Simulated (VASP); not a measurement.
Input of a VASP 6.6.1 run:

File POSCAR:

```
BN
1.0
    4.8800890000      0.0000000000      0.0000000000
    0.0000000000      2.5914640000      0.0000000000
    0.0000000000      0.0000000000      4.2920490000
N B
4 4
Direct
    0.3211300000      0.7500000000      0.1064860000
    0.6788700000      0.2500000000      0.8935140000
    0.1788700000      0.2500000000      0.6064860000
    0.8211300000      0.7500000000      0.3935140000
    0.3404130000      0.2500000000      0.9070960000
    0.1595870000      0.7500000000      0.4070960000
    0.8404130000      0.2500000000      0.5929040000
    0.6595870000      0.7500000000      0.0929040000
```

INCAR.step1

```
ALGO = Normal
EDIFF = 1E-5
ENCUT = 660
GGA = PE
GGA_COMPAT = False
ISMEAR = -1
LASPH = True
LCHARG = False
LREAL = False
LWAVE = True
NBANDS = 26
NELM = 120
PREC = Accurate
SIGMA = 0.05
```

INCAR.step2

```
ALGO = Normal
EDIFF = 1E-6
ENCUT = 660
GGA_COMPAT = False
ISIF = 2
ISMEAR = -1
ISTART = 1
LASPH = True
LCHARG = False
LMIXTAU = True
LREAL = False
LWAVE = False
METAGGA = R2SCAN
NBANDS = 26
NELM = 120
PREC = Accurate
SIGMA = 0.05
```

KPOINTS

```
k-points
0
Gamma
  6 10 6
```

Potentials or basis: VASP PAW PBE potentials, release 64 (N, B).

Launch:

```sh
$ cat potpaw_PBE.64/N/POTCAR potpaw_PBE.64/B/POTCAR > POTCAR
$ cp INCAR.step1 INCAR
$ mpirun -np 1 vasp_std > vasp.out
$ cp INCAR.step2 INCAR
$ mpirun -np 1 vasp_std > vasp.out
```

What does it give for the largest force?

0.095 eV/Å.

What does it give for the pressure?

-3.8 GPa.

Estimate the band gap on the k mesh.

6.18 eV (least direct gap 6.83 eV).

Forces in eV/Å, atoms in the order of the input:
```
N   -0.067  0.000  0.067
N    0.067  0.000 -0.067
N    0.067  0.000  0.067
N   -0.067  0.000 -0.067
B   -0.093  0.000  0.011
B    0.093  0.000  0.011
B   -0.093  0.000 -0.011
B    0.093  0.000 -0.011
```

Caveat: the cell stands under tension; the PAW data sets were made with another functional, which shifts forces and pressure a little. A k mesh can miss the band edges.

Run time: the r2SCAN single point behind this (8 atoms in its input) took 13 min (wall time) on one MPI rank of virtual AMD Turin. The host was shared with other jobs, which can slow a run.
